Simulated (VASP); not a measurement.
BeS:

```xyz
2
Lattice="0.0000 2.4343 2.4343 2.4343 0.0000 2.4343 2.4343 2.4343 0.0000" Properties=species:S:1:pos:R:3 pbc="T T T"
Be    0.0000    0.0000    0.0000
S     1.2172    1.2172    1.2172
```

Base run:

```yaml
Program: VASP 6.6.1
Functional: r2SCAN
Potentials_or_basis: VASP PAW PBE potentials, release 64 (Be, S)
Cutoff: 660 eV
k_mesh: 6 × 6 × 6
Occupations: gaussian, width 0.2 eV
Spin: no spin polarisation
```

Its results: band gap on the k mesh 3.60 eV (least direct gap 6.26 eV); pressure 0.3 GPa.

Question: The run is repeated on the same cell with these changes: k mesh from 6 × 6 × 6 to 2 × 2 × 2; occupations from gaussian, width 0.2 eV to gaussian, width 0.01 eV. What comes out?

Answer: Band gap on the k mesh 3.40 eV (least direct gap 6.12 eV); pressure 11.3 GPa.

Caveats: some runs use coarse meshes; the PAW data sets were made with another functional, which shifts forces and pressure a little.

A k mesh can miss the band edges.

Of two timed runs behind this (r2SCAN single point; inputs of 2 atoms), the shorter needed 11 s of wall time and the longer 25 s, on one MPI rank of Intel Xeon Platinum 8488C (Sapphire Rapids). Launch command: `mpirun -np 1 vasp_std > vasp.out`. The hosts were shared with other jobs, which can slow a run.
